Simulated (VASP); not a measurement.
SrAlO4:

```
Sr Al O
1.0
     0.00000    3.55385    3.55385
     3.55385    0.00000    3.55385
     3.55385    3.55385    0.00000
Sr Al O
1 1 4
Direct
  0.00000 0.00000 0.00000
  0.25000 0.25000 0.25000
  0.12500 0.62500 0.62500
  0.62500 0.62500 0.62500
  0.62500 0.12500 0.62500
  0.62500 0.62500 0.12500
```

The cell was generated, and may not be a known phase.

```yaml
Program: VASP 6.6.1
Task: relaxation of cell and atoms
Functional: PBE
Potentials_or_basis: VASP PAW PBE potentials, release 64 (Sr_sv, Al, O)
Cutoff: 600 eV
k_mesh: 4 × 4 × 4
Occupations: gaussian, width 0.2 eV
Spin: no spin polarisation
```

At the start: pressure -11.2 GPa; volume 14.96 Å³/atom.

Question: How do energy, volume and symmetry change on relaxing?

Answer: Over 6 steps the energy falls by 130.0 meV/atom and the volume is 12.04 Å³/atom (-19.5 %); space group F-43m (No. 216, to 0.1 Å) before and after.

The path:
```csv
step,energy change (eV),largest force (eV/Å),pressure (GPa),volume (Å³)
1,0.0000,0.2700,-11.18,89.77
2,-0.6907,0.3499,-4.36,76.87
3,-0.7585,0.3498,-0.17,72.73
4,-0.7590,0.3487,0.31,72.33
5,-0.7770,0.1389,0.37,72.26
6,-0.7801,0.0035,0.47,72.22
```

Final structure:
```
CELL_PARAMETERS angstrom
0.00000 3.30535 3.30535
3.30535 0.00000 3.30535
3.30535 3.30535 0.00000
ATOMIC_POSITIONS crystal
Sr 0.00000 0.00000 0.00000
Al 0.25000 0.25000 0.25000
O 0.13719 0.62094 0.62094
O 0.62094 0.62094 0.62094
O 0.62094 0.13719 0.62094
O 0.62094 0.62094 0.13719
```

Caveat: the k points lie up to 0.41 Å⁻¹ apart in the final cell, too coarse for converged energies and pressures of a metal; the volume moved by over 15 % at a fixed basis, so the end points are rough; an odd number of electrons without spin polarisation forces a metal; a magnetic or distorted state may lie lower.

Run time: the PBE cell relaxation behind this (6 atoms in its input) took 90 s on one MPI rank of Intel Xeon 8481C. Command: `mpirun -np 1 vasp_std > vasp.out`. The host was shared with other jobs.
